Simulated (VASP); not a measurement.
# TlB6CS (an interface model) in VASP: single point with RPBE

Aim: the single point of TlB6CS (an interface model) with RPBE.

All numbers are computed with VASP 6.6.1; they aren't measurements. Logs are shortened: lines on timing, memory, paths and dates and some standing lists are left out, and cuts for length are marked.

## (1) The cell of the first run

The cell holds layers of an interface, 9 atoms: a = 3.878 Å, b = 3.870 Å, c = 8.089 Å, α = 90.10°, β = 90.06°, γ = 90.25°.

## (2) Single point, RPBE

INCAR reads:

```
SYSTEM = TlB6CS
PREC = Accurate
ENCUT = 520
EDIFF = 1E-6
ISMEAR = 1
SIGMA = 0.0226
LREAL = .False.
LASPH = .True.
NELM = 120
ALGO = Normal
ISIF = 2
LWAVE = .False.
LCHARG = .True.
GGA = RP
LELF = .True.
LVHAR = .True.
NBANDS = 30
GGA_COMPAT = .False.
```

KPOINTS reads:

```
Automatic mesh
0
Gamma
  5 5 3
  0.5 0.5 0
```

POSCAR reads:

```
TlB6CS
1.0
   -3.8780600000     -0.0085230000      0.0019580000
    0.0085230000      3.8702350000      0.0033580000
    0.0040850000     -0.0070040000     -8.0885160000
S B Tl C
1 6 1 1
Direct
    0.3270260000      0.3432770000      0.6917090000
    0.5304370000      0.8193330000      0.9272620000
    0.1046560000      0.8339350000      0.9384010000
    0.8412170000      0.8324710000      0.7865700000
    0.8093790000      0.7996750000      0.5987060000
    0.8311520000      0.5291710000      0.9364190000
    0.8186830000      0.0998080000      0.9260750000
    0.4796040000      0.7460490000      0.1505030000
    0.9893140000      0.2302070000      0.3990000000
```

Potentials or basis: VASP PAW PBE potentials, release 64 (S, B, Tl_d, C).

Started as:

```bash
$ cat potpaw_PBE.64/S/POTCAR potpaw_PBE.64/B/POTCAR potpaw_PBE.64/Tl_d/POTCAR potpaw_PBE.64/C/POTCAR > POTCAR
$ mpirun -np 1 vasp_std > vasp.out
```

OUTCAR:

```text
SYSTEM = TlB6CS
   PREC = Accurate
   ENCUT = 520
   EDIFF = 1E-6
   ISMEAR = 1
   LREAL = .False.
   LASPH = .True.
   NELM = 120
   ISIF = 2
   GGA = RP

 ion  position               nearest neighbor table
   1  0.327  0.343  0.692-
   2  0.530  0.819  0.927-   7 1.55   6 1.62   3 1.65   4 1.66   8 1.84
   3  0.105  0.834  0.938-   7 1.52   6 1.58   4 1.60   2 1.65   8 2.27   8 2.99
   4  0.841  0.832  0.787-   5 1.53   7 1.53   3 1.60   2 1.66   6 1.69
   5  0.809  0.800  0.599-   4 1.53
   6  0.831  0.529  0.936-   3 1.58   2 1.62   7 1.66   4 1.69   8 2.36
   7  0.819  0.100  0.926-   3 1.52   4 1.53   2 1.55   6 1.66   8 2.63
   8  0.480  0.746  0.151-   2 1.84   3 2.27   6 2.36   7 2.63   3 2.99
   9  0.989  0.230  0.399-

  LATTYP: Found a triclinic cell.
 ALAT       =     5.4668239797
 B/A-ratio  =     0.7093826094
 C/A-ratio  =     1.4795647517
 COS(alpha) =     0.0010080225
 COS(beta)  =     0.0019415632
 COS(gamma) =     0.7062679922

  Lattice vectors:

 A1 = (  -3.8695370000,   3.8617120000,   0.0053160000)
 A2 = (  -3.8780600000,  -0.0085230000,   0.0019580000)
 A3 = (  -0.0040850000,   0.0070040000,   8.0885160000)

Analysis of symmetry for initial positions (statically):
=====================================================================
 Subroutine PRICEL returns:
 Original cell was already a primitive cell.

 Routine SETGRP: Setting up the symmetry group for a
 triclinic supercell.

 Subroutine GETGRP returns: Found  1 space group operations
 (whereof  1 operations were pure point group operations)
 out of a pool of  2 trial point group operations.

The static configuration has the point symmetry C_1 .

Analysis of symmetry for dynamics (positions and initial velocities):
=====================================================================
 Subroutine PRICEL returns:
 Original cell was already a primitive cell.

 Routine SETGRP: Setting up the symmetry group for a
 triclinic supercell.

 Subroutine GETGRP returns: Found  1 space group operations
 (whereof  1 operations were pure point group operations)
 out of a pool of  2 trial point group operations.

The dynamic configuration has the point symmetry C_1 .

 Subroutine INISYM returns: Found  1 space group operations
 (whereof  1 operations are pure point group operations),
 and found     1 'primitive' translations

----------------------------------------------------------------------------------------

                                     Primitive cell

  volume of cell :     121.3999
[... 112 lines left out ...]
   TEBEG  =    0.0;   TEEND  =   0.0 temperature during run
   PSTRESS=    0.0 pullay stress
   NELECT =      41.0000    total number of electrons
   NUPDOWN=      -1.0000    fix difference up-down
   EMIN   =  10.00;   EMAX   =-10.00  energy-range for DOS
   EFERMI =   0.00;   METHOD = LEGACY
   ISMEAR =     1;   SIGMA  =   0.02  broadening in eV -4-tet -1-fermi 0-gaus
   EFERMI_NEDOS =   21; number of points for ismear=-14 and -15
   IALGO  =     38    algorithm
   IMIX   =      4    mixing-type and parameters
     AMIX     =   0.40;   BMIX     =  1.00
     AMIX_MAG =   1.60;   BMIX_MAG =  1.00
  volume/ion in A,a.u.               =      13.49        91.03
  Fermi-wavevector in a.u.,A,eV,Ry     =   1.140066  2.154413 17.684184  1.299751
  Thomas-Fermi vector in A             =   2.276769
   LORBIT       =      0    0 simple, 1 ext, 2 COOP (PROOUT), +10 PAW based schemes
   GGA     = RP    functional components
   LHFCALC =     F    Hartree Fock is set to
   AEXX    =    0.0000 exact exchange contribution
   IVDW    =     0    specifies the selected vdW correction
   LEPSILON=     F    determine dielectric tensor
   LRPA    =     F    only Hartree local field effects (RPA)
 non-spin polarized calculation
 Methfessel and Paxton  Order N= 1 SIGMA  =   0.02
  energy-cutoff  :      520.00
  volume of cell :      121.40
 maximum number of plane-waves:      3298
 NGX is ok and might be reduce to    30
   NGX = 15   NGY = 15   NGZ = 31

 number of electron      40.9999999 magnetization

 Free energy of the ion-electron system (eV)
  ---------------------------------------------------
  ext. energy  EPLUGINS =         0.00000000
  ---------------------------------------------------
  free energy    TOTEN  =       -34.54877259 eV

  energy without entropy =      -34.54886009  energy(sigma->0) =      -34.54880175

 E-fermi :   3.5360     XC(G=0):  -9.7155

 val. band max:        3.5228235812   @ k =   0.3000   0.5000   0.3333
 cond. band min:       3.5389677911   @ k =   0.3000   0.3000   0.0000
 fundamental gap:      0.0161442098
 Fermi energy:         3.5359565396

 k-point     1 :       0.1000    0.1000    0.0000
  band No.  band energies     occupation
      1     -11.8529      2.00000
      2      -9.3909      2.00000
      3      -8.8896      2.00000
      4      -8.3566      2.00000
      5      -8.2872      2.00000
      6      -7.9649      2.00000
[... 781 lines left out ...]
     29       8.9346      0.00000
     30      10.1718      0.00000

 [... further k-points ...]

------------------------ aborting loop because EDIFF is reached ----------------------------------------

  FORCE on cell =-STRESS in cart. coord.  units (eV):
  Direction    XX          YY          ZZ          XY          YZ          ZX
  --------------------------------------------------------------------------------------
  -------------------------------------------------------------------------------------
  Total       16.8681786     11.0988229     24.9973800      1.3223093     -0.6409785      0.2348375
  in kB      222.6181674    146.4769652    329.9034864     17.4512073     -8.4593278      3.0992726
  external PRESSURE =     232.9995397 kB  Pullay stress =       0.0000000 kB

 VOLUME and BASIS-vectors are now :
 -----------------------------------------------------------------------------
  energy-cutoff  :      520.00
  volume of cell :      121.40
      direct lattice vectors                 reciprocal lattice vectors
    -3.878060000 -0.008523000  0.001958000    -0.257862203  0.000567975 -0.000130722
     0.008523000  3.870235000  0.003358000    -0.000567975  0.258383688 -0.000224026
     0.004085000 -0.007004000 -8.088516000    -0.000062657  0.000107407 -0.123632198

 POSITION                                       TOTAL-FORCE (eV/Angst)
 -----------------------------------------------------------------------------------
     -1.26248      1.32093     -5.59311        -0.041860      0.782963      3.405874
     -2.04630      3.16000     -7.49638         3.715863      0.308194      7.699184
     -0.39492      3.22006     -7.58727        -5.204190     -0.837613      0.069845
     -3.25198      3.20918     -6.35774         0.344375     -1.660407      0.828949
     -3.12956      3.08384     -4.83837        -0.273195      0.222922      4.171669
     -3.21492      2.03437     -7.57084        -0.032809     -4.018525      0.235273
     -3.17027      0.37282     -7.48863         0.094793      7.626785     -1.949345
     -1.85296      2.88224     -1.21390         1.173493     -1.358316    -12.012198
     -3.83303      0.87973     -3.22461         0.223529     -1.066003     -2.449250
 -----------------------------------------------------------------------------------
    total drift:                                0.000581      0.000113      0.000083

  FREE ENERGIE OF THE ION-ELECTRON SYSTEM (eV)
  ---------------------------------------------------
  free  energy   TOTEN  =       -34.5487725872 eV

  energy  without entropy=      -34.5488600896  energy(sigma->0) =      -34.54880175
```

stdout:

```text
POSCAR found type information on POSCAR S B TlC
 POSCAR found :  4 types and       9 ions
 scaLAPACK will be used
 -----------------------------------------------------------------------------
|                                                                             |
|                                                                             |
|     You enforced a specific xc type in the INCAR file but a different       |
|     I HOPE YOU KNOW WHAT YOU ARE DOING!                                     |
|                                                                             |
 -----------------------------------------------------------------------------

 LDA part: xc-table for (Slater+PW92), standard interpolation
 POSCAR, INCAR and KPOINTS ok, starting setup
 FFT: planning ... GRIDC
 FFT: planning ... GRID_SOFT
 FFT: planning ... GRID
 WAVECAR not read
 entering main loop
```

Run time: 3.1 min. Hardware: 1 thread of Intel Xeon 8481C, shared host; peak memory 0.31 GiB.

Results:

* Free energy: -34.5488 eV
* Pressure: 23.3 GPa
* Largest force: 12.146 eV/Å
* Band gap on the k mesh: zero (an odd number of electrons rules out a gap without spin polarisation)

Forces in eV/Å, atoms in the order of the input:
```
S    -0.042   0.783   3.406
B     3.716   0.308   7.699
B    -5.204  -0.838   0.070
B     0.344  -1.660   0.829
B    -0.273   0.223   4.172
B    -0.033  -4.019   0.235
B     0.095   7.627  -1.949
Tl    1.173  -1.358 -12.012
C     0.224  -1.066  -2.449
```

Stress tensor (GPa, compression positive):
```
22.26  1.75  0.31
 1.75 14.65 -0.85
 0.31 -0.85 32.99
```

Caveat: the PAW data sets were made with another functional, which shifts forces and pressure a little; spin-orbit coupling is left out, which moves the levels of the heavy elements; an odd number of electrons without spin polarisation forces a metal; a magnetic or distorted state may lie lower.
